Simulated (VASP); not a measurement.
Set up this calculation in VASP 6.6.1, as the native input.

```
Task                    : single point
Functional              : PBE
Potentials or basis     : VASP PAW PBE potentials, release 64 (Gd, N)
Cutoff                  : 520 eV
k mesh                  : 11 × 11 × 11
Occupations             : fermi-dirac, width 0.05 eV
Spin                    : no spin polarisation
Dipole correction       : no
k mesh for the DOS      : 17 × 17 × 17
Occupations for the DOS : tetrahedron
Further INCAR settings  : ALGO = Normal; EDIFF = 1e-07
```

Crystal: GdN.

```
Gd N
1.0
     0.00000    2.49950    2.49950
     2.49950    0.00000    2.49950
     2.49950    2.49950    0.00000
Gd N
1 1
Direct
  0.00000 0.00000 0.00000
  0.50000 0.50000 0.50000
```

These files were run (other wordings do the same):

POSCAR

```
GdN
1.0
    0.0000000000      2.4995000000      2.4995000000
    2.4995000000      0.0000000000      2.4995000000
    2.4995000000      2.4995000000      0.0000000000
Gd N
1 1
Direct
    0.0000000000      0.0000000000      0.0000000000
    0.5000000000      0.5000000000      0.5000000000
```

INCAR.step1

```
  PREC = Accurate
  ENCUT = 520
  EDIFF = 1E-7
  ISMEAR = -1
  SIGMA = 0.05
  LREAL = F
  LASPH = T
  NELM = 80
  ALGO = Normal
  ISIF = 2
  LWAVE = F
  LCHARG = T
  LMAXMIX = 6
  GGA = PE
  NBANDS = 18
```

KPOINTS.step1

```
regular mesh
0
Gamma
  11 11 11
```

INCAR.step2

```
  PREC = Accurate
  ENCUT = 520
  EDIFF = 1E-7
  ISMEAR = -5
  SIGMA = 0.05
  LREAL = F
  LASPH = T
  NELM = 80
  ALGO = Normal
  ISIF = 2
  LWAVE = F
  LCHARG = F
  LMAXMIX = 6
  GGA = PE
  LORBIT = 11
  NEDOS = 2001
  ICHARG = 11
```

KPOINTS.step2

```
regular mesh
0
Gamma
  17 17 17
```

Potentials or basis: VASP PAW PBE potentials, release 64 (Gd, N).

Launch:

```console
$ cat potpaw_PBE.64/Gd/POTCAR potpaw_PBE.64/N/POTCAR > POTCAR
$ cp INCAR.step1 INCAR
$ cp KPOINTS.step1 KPOINTS
$ mpirun -np 1 vasp_std > vasp.out
$ cp INCAR.step2 INCAR
$ cp KPOINTS.step2 KPOINTS
$ mpirun -np 1 vasp_std > vasp.out
```

Results of the run:

* Valence electrons inside the program's atomic spheres: Gd 15.26; N 3.60

Caveat: an odd number of electrons without spin polarisation forces a metal; a magnetic or distorted state may lie lower; the run has no spin polarisation.

It took 2.4 min on 1 thread of Intel(R) Xeon(R) Platinum 8488C (Sapphire Rapids), with other jobs on the host, peak memory 0.23 GiB.
